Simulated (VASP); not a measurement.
# InC2 (Pa-3) in VASP: a series of runs

The runs below take InC2 through single point, relaxation of cell and atoms, with PBE.

All numbers are computed with VASP 6.6.1; they aren't measurements. Logs are shortened: lines on timing, memory, paths and dates and some standing lists are left out, and cuts for length are marked.

**1. The cell of the first run**

It takes space group Pa-3 (No. 205, cubic). The conventional cell has a = 5.557 Å, b = 5.557 Å, c = 5.557 Å, α = 90.00°, β = 90.00°, γ = 90.00°. In (site symmetry -3) has 12 C at 2.46 to 3.19 Å within 3.3 Å. C (site symmetry 3) has 1 C at 1.29 Å within 1.7 Å.

The cell was generated, and may not be a known phase.

**2. Single point, PBE**

Contents of INCAR:

```
  ALGO = Normal
  EDIFF = 1E-7
  ENCUT = 520
  GGA = PE
  ISIF = 2
  ISMEAR = 0
  LASPH = T
  LCHARG = F
  LREAL = F
  LWAVE = F
  NBANDS = 54
  NELM = 80
  PREC = Accurate
  SIGMA = 0.1
```

Contents of KPOINTS:

```
k-points
0
Gamma
  4 4 4
```

Contents of POSCAR:

```
InC2
1.0
    5.5565279478      0.0000000000      0.0000000000
    0.0000000000      5.5565279478      0.0000000000
    0.0000000000      0.0000000000      5.5565279478
In C
4 8
Direct
    0.0000000000      0.0000000000      0.0000000000
    0.5000000000      0.0000000000      0.5000000000
    0.5000000000      0.5000000000      0.0000000000
    0.0000000000      0.5000000000      0.5000000000
    0.5669167926      0.9330832074      0.0669167926
    0.9330832074      0.0669167926      0.5669167926
    0.0669167926      0.5669167926      0.9330832074
    0.4330832074      0.4330832074      0.4330832074
    0.5669167926      0.5669167926      0.5669167926
    0.9330832074      0.4330832074      0.0669167926
    0.0669167926      0.9330832074      0.4330832074
    0.4330832074      0.0669167926      0.9330832074
```

Potentials or basis: VASP PAW PBE potentials, release 64 (In_d, C).

Command:

```
> cat potpaw_PBE.64/In_d/POTCAR potpaw_PBE.64/C/POTCAR > POTCAR
> mpirun -np 1 vasp_std > vasp.out
```

OUTCAR:

```text
EDIFF = 1E-7
   ENCUT = 520
   GGA = PE
   ISIF = 2
   ISMEAR = 0
   LASPH = T
   LREAL = F
   NELM = 80
   PREC = Accurate

 ion  position               nearest neighbor table
   1  0.000  0.000  0.000-   5 2.46   6 2.46   7 2.46  10 2.46  11 2.46  12 2.46   2 3.93   3 3.93
                             4 3.93   2 3.93   4 3.93   3 3.93   4 3.93   4 3.93   2 3.93   3 3.93
   2  0.500  0.000  0.500-   5 2.46   6 2.46   8 2.46   9 2.46  11 2.46  12 2.46   1 3.93   3 3.93
                             4 3.93   1 3.93   3 3.93   3 3.93   4 3.93   3 3.93   1 3.93   4 3.93
   3  0.500  0.500  0.000-   5 2.46   7 2.46   8 2.46   9 2.46  10 2.46  12 2.46   1 3.93   2 3.93
                             4 3.93   2 3.93   4 3.93   1 3.93   2 3.93   2 3.93   1 3.93   4 3.93
   4  0.000  0.500  0.500-   6 2.46   7 2.46   8 2.46   9 2.46  10 2.46  11 2.46   1 3.93   2 3.93
                             3 3.93   1 3.93   3 3.93   1 3.93   2 3.93   1 3.93   2 3.93   3 3.93
   5  0.567  0.933  0.067-  12 1.29   2 2.46   3 2.46   1 2.46
   6  0.933  0.067  0.567-  11 1.29   2 2.46   4 2.46   1 2.46
   7  0.067  0.567  0.933-  10 1.29   3 2.46   4 2.46   1 2.46
   8  0.433  0.433  0.433-   9 1.29   3 2.46   4 2.46   2 2.46
   9  0.567  0.567  0.567-   8 1.29   3 2.46   4 2.46   2 2.46
  10  0.933  0.433  0.067-   7 1.29   3 2.46   4 2.46   1 2.46
  11  0.067  0.933  0.433-   6 1.29   2 2.46   4 2.46   1 2.46
  12  0.433  0.067  0.933-   5 1.29   2 2.46   3 2.46   1 2.46

  LATTYP: Found a simple cubic cell.
 ALAT       =     5.5565279478

  Lattice vectors:

 A1 = (   5.5565279478,   0.0000000000,   0.0000000000)
 A2 = (   0.0000000000,   5.5565279478,   0.0000000000)
 A3 = (   0.0000000000,   0.0000000000,   5.5565279478)

Analysis of symmetry for initial positions (statically):
=====================================================================
 Subroutine PRICEL returns:
 Original cell was already a primitive cell.

 Routine SETGRP: Setting up the symmetry group for a
 simple cubic supercell.

 Subroutine GETGRP returns: Found 24 space group operations
 (whereof  6 operations were pure point group operations)
 out of a pool of 48 trial point group operations.

The static configuration has the point symmetry S_6 .
 The point group associated with its full space group is T_h .

Analysis of symmetry for dynamics (positions and initial velocities):
=====================================================================
 Subroutine PRICEL returns:
 Original cell was already a primitive cell.

 Routine SETGRP: Setting up the symmetry group for a
 simple cubic supercell.

 Subroutine GETGRP returns: Found 24 space group operations
 (whereof  6 operations were pure point group operations)
 out of a pool of 48 trial point group operations.

The dynamic configuration has the point symmetry S_6 .
 The point group associated with its full space group is T_h .

 Subroutine INISYM returns: Found 24 space group operations
 (whereof  6 operations are pure point group operations),
 and found     1 'primitive' translations

----------------------------------------------------------------------------------------

                                     Primitive cell

  volume of cell :     171.5578

  direct lattice vectors                    reciprocal lattice vectors
     5.556527948  0.000000000  0.000000000     0.179968500  0.000000000  0.000000000
     0.000000000  5.556527948  0.000000000     0.000000000  0.179968500  0.000000000
     0.000000000  0.000000000  5.556527948     0.000000000  0.000000000  0.179968500

  length of vectors
     5.556527948  5.556527948  5.556527948     0.179968500  0.179968500  0.179968500

  position of ions in fractional coordinates (direct lattice)
     0.000000000  0.000000000  0.000000000
     0.500000000  0.000000000  0.500000000
     0.500000000  0.500000000  0.000000000
     0.000000000  0.500000000  0.500000000
     0.566916793  0.933083207  0.066916793
     0.933083207  0.066916793  0.566916793
     0.066916793  0.566916793  0.933083207
     0.433083207  0.433083207  0.433083207
     0.566916793  0.566916793  0.566916793
     0.933083207  0.433083207  0.066916793
     0.066916793  0.933083207  0.433083207
     0.433083207  0.066916793  0.933083207

  ion indices of the primitive-cell ions
[... 26 lines left out ...]
     0.000000000  0.044992125  0.000000000     0.000000000  0.250000000  0.000000000
     0.000000000  0.000000000  0.044992125     0.000000000  0.000000000  0.250000000

  Length of vectors
     0.044992125  0.044992125  0.044992125

  Shift w.r.t. Gamma in fractional coordinates (k-lattice)
     0.000000000  0.000000000  0.000000000

 Subroutine IBZKPT returns following result:
 ===========================================

 Found     11 irreducible k-points:

 Following reciprocal coordinates:
            Coordinates               Weight
  0.000000  0.000000  0.000000      1.000000
  0.250000  0.000000  0.000000      6.000000
  0.500000  0.000000  0.000000      3.000000
  0.250000  0.250000  0.000000     12.000000
  0.500000  0.250000  0.000000      6.000000
 -0.250000  0.500000  0.000000      6.000000
  0.500000  0.500000  0.000000      3.000000
  0.250000  0.250000  0.250000      8.000000
  0.500000  0.250000  0.250000     12.000000
  0.500000  0.500000  0.250000      6.000000
  0.500000  0.500000  0.500000      1.000000
   k-points           NKPTS =     11   k-points in BZ     NKDIM =     11   number of bands    NBANDS=     54
   number of dos      NEDOS =    301   number of ions     NIONS =     12
   total plane-waves  NPLWV =  74088
   dimension x,y,z NGX =    42 NGY =   42 NGZ =   42
   dimension x,y,z NGXF=    84 NGYF=   84 NGZF=   84
   ions per type =               4   8
   NGX,Y,Z   is equivalent  to a cutoff of  12.57, 12.57, 12.57 a.u.
   NGXF,Y,Z  is equivalent  to a cutoff of  25.13, 25.13, 25.13 a.u.
 SYSTEM =  unknown system
   PREC   = accura    normal or accurate (medium, high low for compatibility)
   ISTART =      0    job   : 0-new  1-cont  2-samecut
   ICHARG =      2    charge: 1-file 2-atom 10-const
   ISPIN  =      1    spin polarized calculation?
   LNONCOLLINEAR =      F non collinear calculations
   LSORBIT =      F    spin-orbit coupling
   LASPH  =      T    aspherical Exc in radial PAW
   ENCUT  =  520.0 eV  38.22 Ry    6.18 a.u.  10.33 10.33 10.33*2*pi/ulx,y,z
   NELM   =     80;   NELMIN=  2; NELMDL= -5     # of ELM steps
   EDIFF  = 0.1E-06   stopping-criterion for ELM
   LREAL  =      F    real-space projection
   EDIFFG = 0.1E-05   stopping-criterion for IOM
   NSW    =      0    number of steps for IOM
   IBRION =     -1    ionic relax: 0-MD 1-quasi-New 2-CG
   NFREE  =      0    steps in history (QN), initial steepest desc. (CG)
   ISIF   =      2    stress and relaxation
   ISYM   =      2    0-nonsym 1-usesym 2-fastsym
   POTIM  = 0.5000    time-step for ionic-motion
   TEBEG  =    0.0;   TEEND  =   0.0 temperature during run
   PSTRESS=    0.0 pullay stress
   NELECT =      84.0000    total number of electrons
   NUPDOWN=      -1.0000    fix difference up-down
   EMIN   =  10.00;   EMAX   =-10.00  energy-range for DOS
   EFERMI =   0.00;   METHOD = LEGACY
   ISMEAR =     0;   SIGMA  =   0.10  broadening in eV -4-tet -1-fermi 0-gaus
   EFERMI_NEDOS =   21; number of points for ismear=-14 and -15
   IALGO  =     38    algorithm
   IMIX   =      4    mixing-type and parameters
     AMIX     =   0.40;   BMIX     =  1.00
     AMIX_MAG =   1.60;   BMIX_MAG =  1.00
  volume/ion in A,a.u.               =      14.30        96.48
  Fermi-wavevector in a.u.,A,eV,Ry     =   1.290321  2.438353 22.652724  1.664928
  Thomas-Fermi vector in A             =   2.422160
   LORBIT       =      0    0 simple, 1 ext, 2 COOP (PROOUT), +10 PAW based schemes
   GGA     = PE    functional components
   LHFCALC =     F    Hartree Fock is set to
   AEXX    =    0.0000 exact exchange contribution
   IVDW    =     0    specifies the selected vdW correction
   LEPSILON=     F    determine dielectric tensor
   LRPA    =     F    only Hartree local field effects (RPA)
 non-spin polarized calculation
 Gauss-broadening in eV      SIGMA  =   0.10
  energy-cutoff  :      520.00
  volume of cell :      171.56
 maximum number of plane-waves:      4645
 NGX is ok and might be reduce to    42

 number of electron      84.0000070 magnetization

 Free energy of the ion-electron system (eV)
  ---------------------------------------------------
  ext. energy  EPLUGINS =         0.00000000
  ---------------------------------------------------
  free energy    TOTEN  =       -70.65095991 eV

  energy without entropy =      -70.62702351  energy(sigma->0) =      -70.63899171

 E-fermi :   6.0392     XC(G=0): -10.5070

 val. band max:        5.9309937606   @ k =   0.5000   0.0000   0.0000
 cond. band min:       6.0422908244   @ k =   0.5000   0.2500   0.2500
 fundamental gap:      0.1112970638
 Fermi energy:         6.0391522658

 k-point     1 :       0.0000    0.0000    0.0000
  band No.  band energies     occupation
      1      -9.2027      2.00000
      2      -9.2027      2.00000
      3      -9.2027      2.00000
      4      -8.9591      2.00000
      5      -8.2898      2.00000
      6      -8.2898      2.00000
[... 616 lines left out ...]
     53      12.0849      0.00000
     54      12.0849      0.00000

------------------------ aborting loop because EDIFF is reached ----------------------------------------

  FORCE on cell =-STRESS in cart. coord.  units (eV):
  Direction    XX          YY          ZZ          XY          YZ          ZX
  --------------------------------------------------------------------------------------
  -------------------------------------------------------------------------------------
  Total        0.2624028      0.2624028      0.2624028      0.0000000      0.0000000      0.0000000
  in kB        2.4505777      2.4505777      2.4505777      0.0000000      0.0000000      0.0000000
  external PRESSURE =       2.4505777 kB  Pullay stress =       0.0000000 kB

 VOLUME and BASIS-vectors are now :
 -----------------------------------------------------------------------------
  energy-cutoff  :      520.00
  volume of cell :      171.56
      direct lattice vectors                 reciprocal lattice vectors
     5.556527948  0.000000000  0.000000000     0.179968500  0.000000000  0.000000000
     0.000000000  5.556527948  0.000000000     0.000000000  0.179968500  0.000000000
     0.000000000  0.000000000  5.556527948     0.000000000  0.000000000  0.179968500

 POSITION                                       TOTAL-FORCE (eV/Angst)
 -----------------------------------------------------------------------------------
      0.00000      0.00000      0.00000         0.000000     -0.000000      0.000000
      2.77826      0.00000      2.77826         0.000000     -0.000000      0.000000
      2.77826      2.77826      0.00000         0.000000     -0.000000      0.000000
      0.00000      2.77826      2.77826         0.000000     -0.000000      0.000000
      3.15009      5.18470      0.37183         0.052532     -0.052532      0.052532
      5.18470      0.37183      3.15009        -0.052532      0.052532      0.052532
      0.37183      3.15009      5.18470         0.052532      0.052532     -0.052532
      2.40644      2.40644      2.40644        -0.052532     -0.052532     -0.052532
      3.15009      3.15009      3.15009         0.052532      0.052532      0.052532
      5.18470      2.40644      0.37183        -0.052532     -0.052532      0.052532
      0.37183      5.18470      2.40644         0.052532     -0.052532     -0.052532
      2.40644      0.37183      5.18470        -0.052532      0.052532     -0.052532
 -----------------------------------------------------------------------------------
    total drift:                                0.000000      0.000000     -0.000000

  FREE ENERGIE OF THE ION-ELECTRON SYSTEM (eV)
  ---------------------------------------------------
  free  energy   TOTEN  =       -70.6509599137 eV

  energy  without entropy=      -70.6270235126  energy(sigma->0) =      -70.63899171
```

Run time: 65 s. Hardware: 1 thread of Intel Xeon 6975P-C (Granite Rapids), shared host; peak memory 0.3 GiB.

Results:

```
Free energy            : -70.6510 eV
Pressure               : 0.2 GPa
Largest force          : 0.091 eV/Å
Band gap on the k mesh : zero (bands 42 and 43 overlap by 2.27 eV)
```

Forces on the atoms (eV/Å):
```
In   0.000  0.000  0.000
In   0.000  0.000  0.000
In   0.000  0.000  0.000
In   0.000  0.000  0.000
C    0.053 -0.053  0.053
C   -0.053  0.053  0.053
C    0.053  0.053 -0.053
C   -0.053 -0.053 -0.053
C    0.053  0.053  0.053
C   -0.053 -0.053  0.053
C    0.053 -0.053 -0.053
C   -0.053  0.053 -0.053
```

Levels at points of the mesh, in eV from the Fermi level:
| k point | band 40 | band 41 | band 42 | band 43 | band 44 | band 45 |
| --- | --- | --- | --- | --- | --- | --- |
| (0.00, 0.00, 0.00) | -3.08 | -1.23 | -1.23 | -1.23 | 3.35 | 3.35 |
| (0.50, 0.00, 0.00) | -2.02 | -0.35 | -0.35 | -0.11 | -0.11 | 2.01 |
| (0.50, 0.50, 0.00) | -2.69 | 0.69 | 0.69 | 0.69 | 0.69 | 1.63 |
| (0.50, 0.50, 0.50) | -2.43 | 1.04 | 1.04 | 1.04 | 1.04 | 1.39 |

Caveat: spin-orbit coupling is left out, which moves the levels of the heavy elements.

**3. Single point, PBE**

This run uses another cell than the first one, of 11.13 Å³/atom.

Contents of INCAR:

```
SYSTEM = InC2
PREC = Accurate
ENCUT = 520
EDIFF = 1E-7
ISMEAR = 0
SIGMA = 0.1
LREAL = .FALSE.
LASPH = .TRUE.
NELM = 60
ALGO = Normal
ISIF = 2
LWAVE = .FALSE.
LCHARG = .TRUE.
GGA = PE
LELF = .TRUE.
LVHAR = .TRUE.
NBANDS = 54
```

Contents of KPOINTS:

```
Automatic mesh
0
G
  4 4 4
  0 0 0
```

Contents of POSCAR:

```
InC2
1.0
    5.1120217100      0.0000000000      0.0000000000
    0.0000000000      5.1120217100      0.0000000000
    0.0000000000      0.0000000000      5.1120217100
In C
4 8
Direct
    0.0000000000      0.0000000000      0.0000000000
    0.5000000000      0.0000000000      0.5000000000
    0.5000000000      0.5000000000      0.0000000000
    0.0000000000      0.5000000000      0.5000000000
    0.6190059900      0.8809940100      0.1190059900
    0.8809940100      0.1190059900      0.6190059900
    0.1190059900      0.6190059900      0.8809940100
    0.3809940100      0.3809940100      0.3809940100
    0.6190059900      0.6190059900      0.6190059900
    0.8809940100      0.3809940100      0.1190059900
    0.1190059900      0.8809940100      0.3809940100
    0.3809940100      0.1190059900      0.8809940100
```

Potentials or basis: VASP PAW PBE potentials, release 64 (In_d, C).

Command:

```
> cat potpaw_PBE.64/In_d/POTCAR potpaw_PBE.64/C/POTCAR > POTCAR
> mpirun -np 1 vasp_std > vasp.out
```

OUTCAR:

```text
SYSTEM = InC2
   PREC = Accurate
   ENCUT = 520
   EDIFF = 1E-7
   ISMEAR = 0
   LREAL = .FALSE.
   LASPH = .TRUE.
   NELM = 60
   ISIF = 2
   GGA = PE

 ion  position               nearest neighbor table
   1  0.000  0.000  0.000-   5 2.13   6 2.13   7 2.13  10 2.13  11 2.13  12 2.13   2 3.61   3 3.61
                             4 3.61   2 3.61   4 3.61   3 3.61   4 3.61   4 3.61   2 3.61   3 3.61
   2  0.500  0.000  0.500-   5 2.13   6 2.13   8 2.13   9 2.13  11 2.13  12 2.13   1 3.61   3 3.61
                             4 3.61   1 3.61   3 3.61   3 3.61   4 3.61   3 3.61   1 3.61   4 3.61
   3  0.500  0.500  0.000-   5 2.13   7 2.13   8 2.13   9 2.13  10 2.13  12 2.13   1 3.61   2 3.61
                             4 3.61   2 3.61   4 3.61   1 3.61   2 3.61   2 3.61   1 3.61   4 3.61
[... 849 lines left out ...]
  energy-cutoff  :      520.00
  volume of cell :      133.59
      direct lattice vectors                 reciprocal lattice vectors
     5.112021710  0.000000000  0.000000000     0.195617323  0.000000000  0.000000000
     0.000000000  5.112021710  0.000000000     0.000000000  0.195617323  0.000000000
     0.000000000  0.000000000  5.112021710     0.000000000  0.000000000  0.195617323

 POSITION                                       TOTAL-FORCE (eV/Angst)
 -----------------------------------------------------------------------------------
      0.00000      0.00000      0.00000         0.000000     -0.000000      0.000000
      2.55601      0.00000      2.55601         0.000000     -0.000000      0.000000
      2.55601      2.55601      0.00000         0.000000     -0.000000      0.000000
      0.00000      2.55601      2.55601         0.000000     -0.000000      0.000000
      3.16437      4.50366      0.60836        -2.180084      2.180084     -2.180084
      4.50366      0.60836      3.16437         2.180084     -2.180084     -2.180084
      0.60836      3.16437      4.50366        -2.180084     -2.180084      2.180084
      1.94765      1.94765      1.94765         2.180084      2.180084      2.180084
      3.16437      3.16437      3.16437        -2.180084     -2.180084     -2.180084
      4.50366      1.94765      0.60836         2.180084      2.180084     -2.180084
      0.60836      4.50366      1.94765        -2.180084      2.180084      2.180084
      1.94765      0.60836      4.50366         2.180084     -2.180084      2.180084
 -----------------------------------------------------------------------------------
    total drift:                                0.000000      0.000000     -0.000000

  FREE ENERGIE OF THE ION-ELECTRON SYSTEM (eV)
  ---------------------------------------------------
  free  energy   TOTEN  =       -50.9023610496 eV

  energy  without entropy=      -50.8638919129  energy(sigma->0) =      -50.88312648
```

OSZICAR:

```text
N       E                     dE             d eps       ncg     rms          rms(c)
DAV:   1     0.988647044718E+03    0.98865E+03   -0.37620E+04  1194   0.212E+03
DAV:   2     0.118918351111E+03   -0.86973E+03   -0.83887E+03  1228   0.572E+02
DAV:   3    -0.400140461331E+02   -0.15893E+03   -0.15102E+03  1404   0.223E+02
DAV:   4    -0.539871210951E+02   -0.13973E+02   -0.13582E+02  1586   0.648E+01
DAV:   5    -0.542780428117E+02   -0.29092E+00   -0.29049E+00  1808   0.104E+01    0.222E+01
DAV:   6    -0.510516958890E+02    0.32263E+01   -0.70378E+00  1736   0.445E+01    0.900E+00
DAV:   7    -0.509298150112E+02    0.12188E+00   -0.31497E+00  1816   0.909E+00    0.295E+00
DAV:   8    -0.509043113923E+02    0.25504E-01   -0.24715E-01  1696   0.558E+00    0.124E+00
DAV:   9    -0.509021462991E+02    0.21651E-02   -0.15914E-02  1688   0.196E+00    0.380E-01
DAV:  10    -0.509023867759E+02   -0.24048E-03   -0.41228E-03  1792   0.518E-01    0.119E-01
DAV:  11    -0.509023825928E+02    0.41831E-05   -0.18967E-04  1888   0.125E-01    0.451E-02
DAV:  12    -0.509023614530E+02    0.21140E-04   -0.10913E-04  1856   0.516E-02    0.195E-02
DAV:  13    -0.509023620442E+02   -0.59114E-06   -0.61676E-06  1904   0.182E-02    0.948E-03
DAV:  14    -0.509023611439E+02    0.90024E-06   -0.11156E-06  1496   0.740E-03    0.318E-03
DAV:  15    -0.509023610496E+02    0.94327E-07   -0.35154E-07  1108   0.276E-03
   1 F= -.50902361E+02 E0= -.50883126E+02  d E =-.384691E-01
```

stdout:

```text
POSCAR found type information on POSCAR InC
 POSCAR found :  2 types and      12 ions
 scaLAPACK will be used
 LDA part: xc-table for (Slater+PW92), standard interpolation
 POSCAR, INCAR and KPOINTS ok, starting setup
 FFT: planning ... GRIDC
 FFT: planning ... GRID_SOFT
 FFT: planning ... GRID
 WAVECAR not read
 entering main loop
```

Wall time 49 s (1 thread of Intel Xeon 6975P-C (Granite Rapids), shared host); peak memory 0.26 GiB.

Results:

```yaml
Free_energy: -50.9024 eV
Pressure: 27.3 GPa
Largest_force: 3.776 eV/Å
Band_gap_on_the_k_mesh: zero (bands 42 and 43 overlap by 1.40 eV)
```

Forces in eV/Å, atoms in the order of the input:
```
In   0.000  0.000  0.000
In   0.000  0.000  0.000
In   0.000  0.000  0.000
In   0.000  0.000  0.000
C   -2.180  2.180 -2.180
C    2.180 -2.180 -2.180
C   -2.180 -2.180  2.180
C    2.180  2.180  2.180
C   -2.180 -2.180 -2.180
C    2.180  2.180 -2.180
C   -2.180  2.180  2.180
C    2.180 -2.180  2.180
```

Caveat: the cell stands under pressure; spin-orbit coupling is left out, which moves the levels of the heavy elements; forces of over 1 eV/Å act on the atoms, so gaps and moduli don't describe the material at rest.

[end of part 1 of 2]

The gap in the log of VASP goes by the Fermi energy; the results here count the filled bands.